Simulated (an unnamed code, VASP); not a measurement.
**Cu16H2O: VASP beside the unnamed code**

```
Cu O H
1.0
     5.10531    0.00000    0.00000
     2.55266    4.42133    0.00000
     0.00000    0.00000   22.75270
Cu O H
16 1 2
Cartesian
  0.0000 0.0000 2.5000
  2.5527 0.0000 2.5000
  1.2763 2.2107 2.5000
  3.8290 2.2107 2.5000
  1.2763 0.7369 4.5842
  3.8290 0.7369 4.5842
  2.5527 2.9476 4.5842
  5.1053 2.9476 4.5842
  5.1045 1.4634 6.6115
  2.5520 1.4752 6.5937
  6.3908 3.6903 6.6112
  3.8196 3.6905 6.6113
  -0.0064 0.0077 8.7152
  2.5547 0.0057 8.6170
  1.2768 2.2095 8.6188
  3.8262 2.2094 8.6186
  0.1636 -0.1887 11.0910
  1.1359 -0.0933 11.0876
  7.6872 3.2649 11.0693
```

Alike in both runs: task single point; functional PBE; dispersion D3(BJ); k mesh 2 × 2 × 1; occupations methfessel-paxton of order 1, width 0.1 eV; no spin polarisation.

```csv
,VASP,unnamed code
version,VASP 6.6.1,unnamed code
potentials or method,"VASP PAW PBE potentials, release 64 (Cu, O, H)","scalar-relativistic, plane waves, PAW"
plane-wave cutoff (eV),520,420
valence electrons in the cell,184,312
```

The unnamed code gave:

| Quantity | Value |
| --- | --- |
| rms of the force components (eV/Å) | 0.066 |

**Question.** What did VASP give for the same quantities?

**Answer.** rms of the force components (eV/Å): 0.073.

Atom by atom the forces differ by 0.026 eV/Å (rms over components). VASP's potentials hold 184 valence electrons a cell and the unnamed code's 312, so a difference there can come from the potentials and not from the codes. The unnamed code's warnings: smearing energy in gap.

The k mesh is coarse, so the values compare programs but aren't converged.

Time and hardware:

- unnamed code: 14 s of wall time on 4 threads of an Arm Neoverse V1, started by `dft run input.yaml --threads 4 --pin off --max-ram 8192MiB --backend cpu --events-out ev --progress --plain --runs-dir out`.

Each run was timed once on a host shared with other jobs, which can slow it. A time includes anything else that the run computed. The unnamed code was a development build.
